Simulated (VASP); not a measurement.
# HgGe2Ru2 (I4/mmm) in VASP: further runs

The runs below take HgGe2Ru2 through single point, with PBE.

Everything below comes from runs of VASP 6.6.1. Logs are shortened: lines on timing, memory, paths and dates and some standing lists are left out, and cuts for length are marked.

## Step 1: The cell of the first run

The structure is tetragonal, space group I4/mmm (No. 139). Conventional cell: a = 4.294 Å, b = 4.294 Å, c = 9.975 Å, α = 90.00°, β = 90.00°, γ = 90.00°. Ge (site symmetry 4mm) has 4 Ru at 2.48 Å and 1 Ge at 2.49 Å and 4 Hg at 3.28 Å within 3.3 Å. Ru (site symmetry -4m2) has 4 Ge at 2.48 Å and 4 Ru at 3.04 Å and 4 Hg at 3.29 Å within 3.3 Å. Hg (site symmetry 4/mmm) has 10 Ge at 3.28 to 3.74 Å and 8 Ru at 3.29 Å and 4 Hg at 4.29 Å within 4.3 Å.

## Step 2: Single point, PBE

INCAR reads:

```
PREC = Accurate ; ENCUT = 500
EDIFF = 1E-6 ; ISMEAR = 1
SIGMA = 0.0321 ; LREAL = False
LASPH = True ; NELM = 120
ALGO = Normal ; ISIF = 2
LWAVE = False ; LCHARG = True
GGA = PE ; LELF = True
LVHAR = True ; NBANDS = 42
GGA_COMPAT = False
```

KPOINTS reads:

```
regular mesh
0
Gamma
  5 5 5
```

POSCAR reads:

```
HgGe2Ru2
1.0
    0.0000000000      4.2943800000      0.0000000000
    4.2943800000      0.0000000000      0.0000000000
    2.1471900000      2.1471900000     -4.9876320000
Ge Ru Hg
2 2 1
Direct
    0.3750000000      0.3750000000      0.2500000000
    0.6250000000      0.6250000000      0.7500000000
    0.7500000000      0.2500000000      0.5000000000
    0.2500000000      0.7500000000      0.5000000000
    0.0000000000      0.0000000000      0.0000000000
```

Potentials or basis: VASP PAW PBE potentials, release 64 (Ge_d, Ru_pv, Hg).

On the command line:

```console
cat potpaw_PBE.64/Ge_d/POTCAR potpaw_PBE.64/Ru_pv/POTCAR potpaw_PBE.64/Hg/POTCAR > POTCAR
mpirun -np 1 vasp_std > vasp.out
```

OUTCAR:

```text
PREC = Accurate
   ENCUT = 500
   EDIFF = 1E-6
   ISMEAR = 1
   LREAL = False
   LASPH = True
   NELM = 120
   ISIF = 2
   GGA = PE

 ion  position               nearest neighbor table
   1  0.375  0.375  0.250-   3 2.48   4 2.48   4 2.48   3 2.48   2 2.49   5 3.28   5 3.28   5 3.28
                             5 3.28
   2  0.625  0.625  0.750-   4 2.48   3 2.48   3 2.48   4 2.48   1 2.49   5 3.28   5 3.28   5 3.28
                             5 3.28
   3  0.750  0.250  0.500-   1 2.48   1 2.48   2 2.48   2 2.48   4 3.04   4 3.04   4 3.04   4 3.04
                             5 3.29   5 3.29   5 3.29   5 3.29
   4  0.250  0.750  0.500-   1 2.48   1 2.48   2 2.48   2 2.48   3 3.04   3 3.04   3 3.04   3 3.04
                             5 3.29   5 3.29   5 3.29   5 3.29
   5  0.000  0.000  0.000-   2 3.28   2 3.28   2 3.28   1 3.28   2 3.28   1 3.28   1 3.28   1 3.28
                             4 3.29   3 3.29   4 3.29   3 3.29   3 3.29   4 3.29   4 3.29   3 3.29

  LATTYP: Found a body centered tetragonal cell.
 ALAT       =     4.2943800000
 C/A-ratio  =     2.3228647674

  Lattice vectors:

 A1 = (  -2.1471900000,   2.1471900000,   4.9876320000)
 A2 = (   2.1471900000,  -2.1471900000,   4.9876320000)
 A3 = (   2.1471900000,   2.1471900000,  -4.9876320000)

Analysis of symmetry for initial positions (statically):
=====================================================================
 Subroutine PRICEL returns:
 Original cell was already a primitive cell.

 Routine SETGRP: Setting up the symmetry group for a
 body centered tetragonal supercell.

 Subroutine GETGRP returns: Found 16 space group operations
 (whereof 16 operations were pure point group operations)
 out of a pool of 16 trial point group operations.

The static configuration has the point symmetry D_4h.

Analysis of symmetry for dynamics (positions and initial velocities):
=====================================================================
 Subroutine PRICEL returns:
 Original cell was already a primitive cell.

 Routine SETGRP: Setting up the symmetry group for a
 body centered tetragonal supercell.

 Subroutine GETGRP returns: Found 16 space group operations
 (whereof 16 operations were pure point group operations)
 out of a pool of 16 trial point group operations.

The dynamic configuration has the point symmetry D_4h.

 Subroutine INISYM returns: Found 16 space group operations
 (whereof 16 operations are pure point group operations),
 and found     1 'primitive' translations

----------------------------------------------------------------------------------------

                                     Primitive cell

  volume of cell :      91.9804

  direct lattice vectors                    reciprocal lattice vectors
     0.000000000  4.294380000  0.000000000     0.000000000  0.232862485  0.100247973
     4.294380000  0.000000000  0.000000000     0.232862485  0.000000000  0.100247973
     2.147190000  2.147190000 -4.987632000     0.000000000  0.000000000 -0.200495947

  length of vectors
     4.294380000  4.294380000  5.839291289     0.253524345  0.253524345  0.200495947

  position of ions in fractional coordinates (direct lattice)
     0.375000000  0.375000000  0.250000000
     0.625000000  0.625000000  0.750000000
     0.750000000  0.250000000  0.500000000
     0.250000000  0.750000000  0.500000000
     0.000000000  0.000000000  0.000000000

  ion indices of the primitive-cell ions
   primitive index   ion index
                 1           1
                 2           2
                 3           3
                 4           4
                 5           5

----------------------------------------------------------------------------------------

 KPOINTS: regular mesh

Automatic generation of k-mesh.
 Grid dimensions read from file:
 generate k-points for:    5    5    5

 Generating k-lattice:

  Cartesian coordinates                     Fractional coordinates (reciprocal lattice)
     0.000000000  0.046572497  0.020049595     0.200000000  0.000000000 -0.000000000
     0.046572497  0.000000000  0.020049595     0.000000000  0.200000000 -0.000000000
     0.000000000  0.000000000 -0.040099189     0.000000000  0.000000000  0.200000000

  Length of vectors
     0.050704869  0.050704869  0.040099189

  Shift w.r.t. Gamma in fractional coordinates (k-lattice)
     0.000000000  0.000000000  0.000000000

 Subroutine IBZKPT returns following result:
 ===========================================

 Found     18 irreducible k-points:

 Following reciprocal coordinates:
            Coordinates               Weight
  0.000000  0.000000  0.000000      1.000000
  0.200000  0.000000  0.000000      8.000000
  0.400000  0.000000  0.000000      8.000000
  0.200000  0.200000  0.000000      8.000000
  0.400000  0.200000  0.000000     16.000000
 -0.400000  0.200000 -0.000000     16.000000
[... 10 lines left out ...]
  0.000000  0.000000  0.400000      2.000000
 -0.200000  0.000000  0.400000      4.000000
   k-points           NKPTS =     18   k-points in BZ     NKDIM =     18   number of bands    NBANDS=     42
   number of dos      NEDOS =    301   number of ions     NIONS =      5
   total plane-waves  NPLWV =  49152
   dimension x,y,z NGX =    32 NGY =   32 NGZ =   48
   dimension x,y,z NGXF=    64 NGYF=   64 NGZF=   96
   ions per type =               2   2   1
   NGX,Y,Z   is equivalent  to a cutoff of  12.39, 12.39, 13.67 a.u.
   NGXF,Y,Z  is equivalent  to a cutoff of  24.78, 24.78, 27.33 a.u.
 SYSTEM =  unknown system
   PREC   = accura    normal or accurate (medium, high low for compatibility)
   ISTART =      0    job   : 0-new  1-cont  2-samecut
   ICHARG =      2    charge: 1-file 2-atom 10-const
   ISPIN  =      1    spin polarized calculation?
   LNONCOLLINEAR =      F non collinear calculations
   LSORBIT =      F    spin-orbit coupling
   LASPH  =      T    aspherical Exc in radial PAW
   ENCUT  =  500.0 eV  36.75 Ry    6.06 a.u.   7.83  7.83 10.65*2*pi/ulx,y,z
   NELM   =    120;   NELMIN=  2; NELMDL= -5     # of ELM steps
   EDIFF  = 0.1E-05   stopping-criterion for ELM
   LREAL  =      F    real-space projection
   EDIFFG = 0.1E-04   stopping-criterion for IOM
   NSW    =      0    number of steps for IOM
   IBRION =     -1    ionic relax: 0-MD 1-quasi-New 2-CG
   NFREE  =      0    steps in history (QN), initial steepest desc. (CG)
   ISIF   =      2    stress and relaxation
   ISYM   =      2    0-nonsym 1-usesym 2-fastsym
   POTIM  = 0.5000    time-step for ionic-motion
   TEBEG  =    0.0;   TEEND  =   0.0 temperature during run
   PSTRESS=    0.0 pullay stress
   NELECT =      68.0000    total number of electrons
   NUPDOWN=      -1.0000    fix difference up-down
   EMIN   =  10.00;   EMAX   =-10.00  energy-range for DOS
   EFERMI =   0.00;   METHOD = LEGACY
   ISMEAR =     1;   SIGMA  =   0.03  broadening in eV -4-tet -1-fermi 0-gaus
   EFERMI_NEDOS =   21; number of points for ismear=-14 and -15
   IALGO  =     38    algorithm
   IMIX   =      4    mixing-type and parameters
     AMIX     =   0.40;   BMIX     =  1.00
     AMIX_MAG =   1.60;   BMIX_MAG =  1.00
  volume/ion in A,a.u.               =      18.40       124.14
  Fermi-wavevector in a.u.,A,eV,Ry     =   1.480287  2.797337 29.813774  2.191251
  Thomas-Fermi vector in A             =   2.594340
   LORBIT       =      0    0 simple, 1 ext, 2 COOP (PROOUT), +10 PAW based schemes
   GGA     = PE    functional components
   LHFCALC =     F    Hartree Fock is set to
   AEXX    =    0.0000 exact exchange contribution
   IVDW    =     0    specifies the selected vdW correction
   LEPSILON=     F    determine dielectric tensor
   LRPA    =     F    only Hartree local field effects (RPA)
 non-spin polarized calculation
 Methfessel and Paxton  Order N= 1 SIGMA  =   0.03
  energy-cutoff  :      500.00
  volume of cell :       91.98
 maximum number of plane-waves:      2348
   NGX = 15   NGY = 15   NGZ = 21

 number of electron      68.0000008 magnetization

 Free energy of the ion-electron system (eV)
  ---------------------------------------------------
  ext. energy  EPLUGINS =         0.00000000
  ---------------------------------------------------
  free energy    TOTEN  =       -27.27423972 eV

  energy without entropy =      -27.27376391  energy(sigma->0) =      -27.27408111

 E-fermi :   6.7187     XC(G=0): -11.7710

 val. band max:        6.7066287914   @ k =   0.0000   0.0000   0.4000
 cond. band min:       6.7215554724   @ k =   0.0000   0.0000   0.4000
 fundamental gap:      0.0149266810
 Fermi energy:         6.7187444903

 k-point     1 :       0.0000    0.0000    0.0000
  band No.  band energies     occupation
      1     -35.5003      2.00000
      2     -35.5003      2.00000
      3     -35.3471      2.00000
      4     -35.3471      2.00000
      5     -35.3054      2.00000
      6     -35.2710      2.00000
[... 34 lines left out ...]
     41      12.1142      0.00000
     42      13.2599      0.00000

 k-point     2 :       0.2000    0.0000    0.0000
  band No.  band energies     occupation
      1     -35.4869      2.00000
      2     -35.4858      2.00000
      3     -35.3630      2.00000
      4     -35.3618      2.00000
      5     -35.3019      2.00000
      6     -35.2740      2.00000
[... 34 lines left out ...]
     41      12.4302      0.00000
     42      12.8434      0.00000

 k-point     3 :       0.4000    0.0000    0.0000
  band No.  band energies     occupation
      1     -35.4506      2.00000
      2     -35.4477      2.00000
      3     -35.4033      2.00000
      4     -35.4003      2.00000
      5     -35.2929      2.00000
      6     -35.2823      2.00000
[... 34 lines left out ...]
     41      12.2386      0.00000
     42      12.6083      0.00000

 k-point     4 :       0.2000    0.2000    0.0000
  band No.  band energies     occupation
      1     -35.5075      2.00000
      2     -35.4427      2.00000
      3     -35.4077      2.00000
      4     -35.3419      2.00000
      5     -35.2991      2.00000
      6     -35.2764      2.00000
[... 574 lines left out ...]
     41      11.9527      0.00000
     42      13.2372      0.00000

 k-point    17 :       0.0000    0.0000    0.4000
  band No.  band energies     occupation
      1     -35.5003      2.00000
      2     -35.5003      2.00000
      3     -35.3471      2.00000
      4     -35.3471      2.00000
      5     -35.3058      2.00000
      6     -35.2708      2.00000
[... 34 lines left out ...]
     41      12.2410      0.00000
     42      13.7610      0.00000

 k-point    18 :      -0.2000    0.0000    0.4000
  band No.  band energies     occupation
      1     -35.4869      2.00000
      2     -35.4858      2.00000
      3     -35.3629      2.00000
      4     -35.3618      2.00000
      5     -35.3022      2.00000
      6     -35.2738      2.00000
[... 34 lines left out ...]
     41      12.8529      0.00000
     42      13.0422      0.00000

------------------------ aborting loop because EDIFF is reached ----------------------------------------

  FORCE on cell =-STRESS in cart. coord.  units (eV):
  Direction    XX          YY          ZZ          XY          YZ          ZX
  --------------------------------------------------------------------------------------
  -------------------------------------------------------------------------------------
  Total       -2.1951802     -2.1951802     -4.1609000      0.0000000     -0.0000000      0.0000000
  in kB      -38.2371408    -38.2371408    -72.4773853      0.0000000     -0.0000000      0.0000000
  external PRESSURE =     -49.6505557 kB  Pullay stress =       0.0000000 kB

 VOLUME and BASIS-vectors are now :
 -----------------------------------------------------------------------------
  energy-cutoff  :      500.00
  volume of cell :       91.98
      direct lattice vectors                 reciprocal lattice vectors
     0.000000000  4.294380000  0.000000000     0.000000000  0.232862485  0.100247973
     4.294380000  0.000000000  0.000000000     0.232862485  0.000000000  0.100247973
     2.147190000  2.147190000 -4.987632000     0.000000000  0.000000000 -0.200495947

 POSITION                                       TOTAL-FORCE (eV/Angst)
 -----------------------------------------------------------------------------------
      2.14719      2.14719     -1.24691        -0.000000     -0.000000     -0.366305
      4.29438      4.29438     -3.74072         0.000000      0.000000      0.366305
      2.14719      4.29438     -2.49382        -0.000000     -0.000000     -0.000000
      4.29438      2.14719     -2.49382         0.000000      0.000000      0.000000
      0.00000      0.00000      0.00000        -0.000000     -0.000000     -0.000000
 -----------------------------------------------------------------------------------
    total drift:                               -0.000000     -0.000000     -0.000000

  FREE ENERGIE OF THE ION-ELECTRON SYSTEM (eV)
  ---------------------------------------------------
  free  energy   TOTEN  =       -27.2742397152 eV

  energy  without entropy=      -27.2737639073  energy(sigma->0) =      -27.27408111
```

Run time: 52 s. Hardware: 1 thread of AMD EPYC 7R13 (Zen 3), shared host; peak memory 0.21 GiB.

Results:

```
Free energy            : -27.2742 eV
Pressure               : -5.0 GPa
Largest force          : 0.366 eV/Å
Band gap on the k mesh : zero (bands 34 and 35 overlap by 0.91 eV)
```

Forces on the atoms (eV/Å):
```
Ge   0.000  0.000 -0.366
Ge   0.000  0.000  0.366
Ru   0.000  0.000  0.000
Ru   0.000  0.000  0.000
Hg   0.000  0.000  0.000
```

Stress tensor (GPa, compression positive):
```
-3.82  0.00  0.00
 0.00 -3.82  0.00
 0.00  0.00 -7.25
```

Caveat: the cell stands under tension; spin-orbit coupling is left out, which moves the levels of the heavy elements.

## Step 3: Single point, PBE

INCAR reads:

```
SYSTEM = HgGe2Ru2
PREC = Accurate ; ENCUT = 500
EDIFF = 1E-6 ; ISMEAR = 1
SIGMA = 0.0321 ; LREAL = .False.
LASPH = .True. ; NELM = 120
ALGO = Normal ; ISIF = 2
LWAVE = .False. ; LCHARG = .False.
GGA = PE ; NBANDS = 42
GGA_COMPAT = .False.
```

KPOINTS reads:

```
Automatic mesh
0
Gamma
  5 5 5
  0 0 0
```

POSCAR is that of step 2.

Potentials or basis: VASP PAW PBE potentials, release 64 (Ge_d, Ru_pv, Hg).

On the command line:

```console
cat potpaw_PBE.64/Ge_d/POTCAR potpaw_PBE.64/Ru_pv/POTCAR potpaw_PBE.64/Hg/POTCAR > POTCAR
mpirun -np 1 vasp_std > vasp.out
```

Run time: 50 s. Hardware: 1 thread of AMD EPYC 7R13 (Zen 3), shared host; peak memory 0.21 GiB.

It converged, with:

```yaml
Free_energy: -27.2742 eV
Pressure: -5.0 GPa
Largest_force: 0.366 eV/Å
Band_gap_on_the_k_mesh: zero (bands 34 and 35 overlap by 0.91 eV)
```

Forces on the atoms (eV/Å):
```
Ge   0.000  0.000 -0.366
Ge   0.000  0.000  0.366
Ru   0.000  0.000  0.000
Ru   0.000  0.000  0.000
Hg   0.000  0.000  0.000
```

Stress tensor (GPa, compression positive):
```
-3.82  0.00  0.00
 0.00 -3.82  0.00
 0.00  0.00 -7.25
```

Levels at points of the mesh, in eV from the Fermi level:
```csv
k point,band 30,band 31,band 32,band 33,band 34,band 35,band 36,band 37,band 38,band 39
"(0.00, 0.00, 0.00)",-1.42,-1.42,-0.57,-0.01,0.77,1.13,1.43,1.43,2.93,2.93
```

Caveat: the cell stands under tension; spin-orbit coupling is left out, which moves the levels of the heavy elements.
